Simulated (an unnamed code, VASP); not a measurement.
## Na2C3 in VASP and in the unnamed code

```xyz
5
Lattice="2.0652 1.1923 6.2787 -2.0652 1.1923 6.2787 0.0000 -2.3846 6.2787" Properties=species:S:1:pos:R:3 pbc="T T T"
Na    0.0000    0.0000   17.0965
Na    0.0000    0.0000    1.7397
C     0.0000   -1.1923    3.1394
C     1.0326    0.5962    3.1394
C    -1.0326    0.5962    3.1394
```

Alike in both runs: task relaxation of cell and atoms; functional PBE; k mesh 6 × 6 × 6; occupations gaussian, width 0.1 eV; no spin polarisation.

|  | VASP | unnamed code |
| --- | --- | --- |
| version | VASP 6.6.1 | unnamed code |
| potentials or method | VASP PAW PBE potentials, release 64 (Na_pv, C), cutoff 600 eV | scalar-relativistic, plane waves, PAW |
| valence electrons in the cell | 26 | 30 |

The unnamed code gave:

```
gap on the k mesh at the Fermi level, each at its own relaxed structure (eV) : none
relaxed volume (Å³/atom)                                                     : 15.90
relaxed cell length with the largest relative difference (Å)                 : 8.743
```

Question: Estimate VASP's values.

Answer: gap on the k mesh at the Fermi level, each at its own relaxed structure (eV): none; relaxed volume (Å³/atom): 15.51; relaxed cell length with the largest relative difference (Å): 8.529.

A gap of «none» marks a metal or a gap that the smearing closes. VASP's potentials hold 26 valence electrons a cell and the unnamed code's 30, so a difference there can come from the potentials and not from the codes.

Noted on VASP's run: the volume moved by over 15 %.

Cost of the runs:

|  | VASP | unnamed code |
| --- | --- | --- |
| wall time | not given | 98 s |
| run on | 1 core | 1 thread |
| processor | Intel Xeon 6975P-C (Granite Rapids) | Intel Xeon at 2.5 GHz (Skylake/Cascade Lake) |
| launch command | `mpirun -np 1 vasp_std > vasp.out` | `dft run input.yaml --threads 1 --pin off --max-ram 2560MiB --backend cpu --events-out ev --progress --plain --runs-dir out` |

Each time is that of a single run on a host shared with other jobs, which can slow it. The unnamed code's time covers its whole relaxation, of 17 steps. The unnamed code was a development build.
